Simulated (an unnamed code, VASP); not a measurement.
LaIn15O24: VASP beside the unnamed code

```
CELL_PARAMETERS angstrom
-5.48700 -3.16792 4.83667
5.48700 -3.16792 4.83667
0.00000 6.33584 4.83667
ATOMIC_POSITIONS crystal
La 0.37691 0.37691 0.37691
In 0.85892 0.85839 0.35738
In 0.85839 0.35738 0.85892
In 0.35738 0.85892 0.85839
In 0.14533 0.14533 0.14533
In 0.64700 0.64667 0.13606
In 0.64667 0.13606 0.64700
In 0.13606 0.64700 0.64667
In 0.64354 0.64354 0.64354
In 0.13798 0.13983 0.64546
In 0.13983 0.64546 0.13798
In 0.64546 0.13798 0.13983
In 0.85893 0.85893 0.85893
In 0.35456 0.35706 0.86108
In 0.35706 0.86108 0.35456
In 0.86108 0.35456 0.35706
O 0.59614 0.39686 0.74249
O 0.10188 0.89665 0.75158
O 0.09875 0.40146 0.24530
O 0.60480 0.89748 0.25079
O 0.74249 0.59614 0.39686
O 0.24530 0.09875 0.40146
O 0.25079 0.60480 0.89748
O 0.75158 0.10188 0.89665
O 0.39686 0.74249 0.59614
O 0.89748 0.25079 0.60480
O 0.89665 0.75158 0.10188
O 0.40146 0.24530 0.09875
O 0.39891 0.62352 0.22718
O 0.90242 0.09908 0.24524
O 0.89387 0.60239 0.75586
O 0.39746 0.10097 0.74379
O 0.22718 0.39891 0.62352
O 0.75586 0.89387 0.60239
O 0.74379 0.39746 0.10097
O 0.24524 0.90242 0.09908
O 0.62352 0.22718 0.39891
O 0.10097 0.74379 0.39746
O 0.09908 0.24524 0.90242
O 0.60239 0.75586 0.89387
```

Alike in both runs: functional PBE; k mesh 3 × 3 × 3; occupations fermi-dirac, width 0.01 eV; no spin polarisation.

The unnamed code relaxed the structure, and its values are those at the end. VASP's run is a single point on that final structure, the one shown.

|  | VASP | unnamed code |
| --- | --- | --- |
| version | VASP 6.6.1 | unnamed code |
| potentials or method | VASP PAW PBE potentials, release 64 (La, In_d, O) | plane-wave PAW, scalar-relativistic |
| plane-wave cutoff (eV) | 520 | 420 |
| valence electrons in the cell | 350 | 350 |

VASP gave:

* gap on the k mesh at the Fermi level (eV): 1.42
* pressure (GPa): 12.2
* rms of the force components (eV/Å): 0.013

Problem. Which values does the unnamed code return?

Solution. gap on the k mesh at the Fermi level (eV): 1.43; pressure (GPa): 11.7; rms of the force components (eV/Å): 0.003.

The functional is the same, so the differences come from potentials, cutoffs and numerics. The unnamed code's warnings: stress scf threshold loose.

Neither program's run includes spin-orbit coupling.

Cost of the runs:

|  | VASP | unnamed code |
| --- | --- | --- |
| wall time | not given | 12 min |
| run on | 1 MPI rank | 1 thread |
| processor | Intel Xeon Platinum 8481C (Sapphire Rapids) | Intel Xeon Platinum 8259CL (Skylake/Cascade Lake) |
| GPUs | 1 NVIDIA H100 GPU | none |
| launch command | `mpirun -np 1 vasp_std > vasp.out` | `dft run input.yaml --threads 1 --pin off --max-ram 3072MiB --backend cpu --events-out ev --progress --plain --runs-dir out` |

Each run was timed once on a shared host, so it is rough. The unnamed code's time covers its whole relaxation, of 8 steps. The unnamed code was a development build.
